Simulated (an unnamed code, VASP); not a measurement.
Two plane-wave programs on TaO

File INCAR:

```
PREC     = Accurate       # precision mode
ENCUT    = 700            # plane-wave cutoff, eV
EDIFF    = 1E-6           # SCF threshold, eV
ISMEAR   = -1             # smearing method
SIGMA    = 0.05           # smearing width, eV
LREAL    = False          # projectors in reciprocal space
LASPH    = True           # aspherical terms in the spheres
NELM     = 120            # most SCF steps
ALGO     = Normal         # electronic algorithm
ISIF     = 2              # what is computed and relaxed
LWAVE    = False          # write WAVECAR
LCHARG   = False          # write CHGCAR
GGA      = PE             # functional
NBANDS   = 16             # bands
GGA_COMPAT= False
```

KPOINTS

```
regular mesh
0
Gamma
  10 10 7
```

File POSCAR:

```
TaO
1.0
    3.0035187638      0.0000000000      0.0000000000
   -1.5017642798      2.6011243821      0.0000000000
    0.0000000000      0.0000000000      3.7763240408
Ta O
1 1
Direct
    0.0000000000      0.0000000000      0.5000000000
    0.0000000000      0.0000000000      0.0000000000
```

File input.yaml:

```yaml
crystal:
  lattice:
    - [3.0035187638, 0.0, 0.0]
    - [-1.5017642798, 2.6011243821, 0.0]
    - [0.0, 0.0, 3.7763240408]
  atoms:
    - { symbol: Ta, position: [0.0, 0.0, 0.5] }
    - { symbol: O, position: [0.0, 0.0, 0.0] }
hamiltonian:
  xc: pbe
  pseudopotentials: { kind: paw, paw: { folder: soft_1 } }
kpoints:
  mp_grid: { grid: [10, 10, 7] }
scf:
  occupations: { method: fermi_dirac, width: 0.05 }
output:
  forces: true
  stress: true
  eigenvalues: true
  write_density: true
  write_potential: true
  elf: true
  volumetric_format: npy
```

Alike in both runs: task single point; functional PBE; k mesh 10 × 10 × 7; occupations fermi-dirac, width 0.05 eV; no spin polarisation.

|  | VASP | unnamed code |
| --- | --- | --- |
| version | VASP 6.6.1 | unnamed code |
| potentials or method | VASP PAW PBE potentials, release 64 (Ta_sv_GW, O) | unnamed-code PAW soft_1 |
| plane-wave cutoff (eV) | 700 | 420 |
| valence electrons in the cell | 19 | 19 |

```tsv
	VASP	unnamed code	unnamed code less VASP
gap on the k mesh at the Fermi level (eV)	none	none	-
pressure (GPa)	13.2	13.1	-0.06
traceless stress, the component that is largest in VASP (GPa)	16.48	15.44	-1.048
```

A gap of «none» marks a metal or a gap that the smearing closes.

Neither program's run includes spin-orbit coupling.

Cost of the runs:

- unnamed code: 1.5 s of wall time on 1 thread of an Intel Xeon at 2.3 GHz, started by `dft run input.yaml --threads 1 --pin off --max-ram 3584MiB --backend cpu --events-out ev --progress --plain --runs-dir out`.

Each run was timed once on a host shared with other jobs, which can slow it. A run may also have computed things that aren't shown. The unnamed code was a development build.
